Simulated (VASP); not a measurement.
# TiC: single point with PBEsol

Crystal: TiC.

```
CELL_PARAMETERS angstrom
0.00000 2.20728 2.16400
2.20728 0.00000 2.16400
2.20728 2.20728 0.00000
ATOMIC_POSITIONS crystal
Ti 0.00000 0.00000 0.00000
C 0.50000 0.50000 0.50000
```

This cell differs from its parent crystal: equal xx and yy strain of +2 %.

```yaml
Program: VASP 6.6.1
Task: single point
Functional: PBEsol
Potentials_or_basis: VASP PAW PBE potentials, release 64 (Ti_sv, C)
Cutoff: 520 eV
k_mesh: 14 × 14 × 14
Occupations: fermi-dirac, width 0.03 eV
Spin: no spin polarisation
Dipole_correction: no
Further_INCAR_settings: ALGO = Normal; EDIFF = 1e-06; NBANDS = 15
```

```yaml
Pressure: -14.6 GPa
Band_gap_on_the_k_mesh: zero (bands 8 and 9 overlap by 1.27 eV)
```

Stress tensor (GPa, compression positive):
```
-16.75   0.00   0.00
  0.00 -16.75   0.00
  0.00   0.00 -10.32
```

Levels at points of the mesh, in eV from the Fermi level:
```tsv
k point	band 6	band 7	band 8	band 9	band 10	band 11
(0.00, 0.00, 0.00)	0.62	0.62	0.75	1.59	1.65	1.65
(0.50, 0.00, 0.00)	-5.69	-2.79	-2.76	2.74	2.83	3.92
(0.50, 0.50, 0.00)	-3.26	-1.57	-0.13	-0.13	2.62	3.36
(0.50, 0.00, 0.50)	-3.46	-1.54	0.01	0.01	2.60	3.29
```

Run time: 61 s on 1 thread of Intel(R) Xeon(R) Platinum 8259CL CPU @ 2.50GHz (Skylake/Cascade Lake) (shared host), peak memory 0.2 GiB.

Caveat: the cell differs from its parent crystal (equal xx and yy strain of +2 %); the stress differs along the axes, from -17 to -10 GPa; the PAW data sets were made with another functional, which shifts forces and pressure a little.
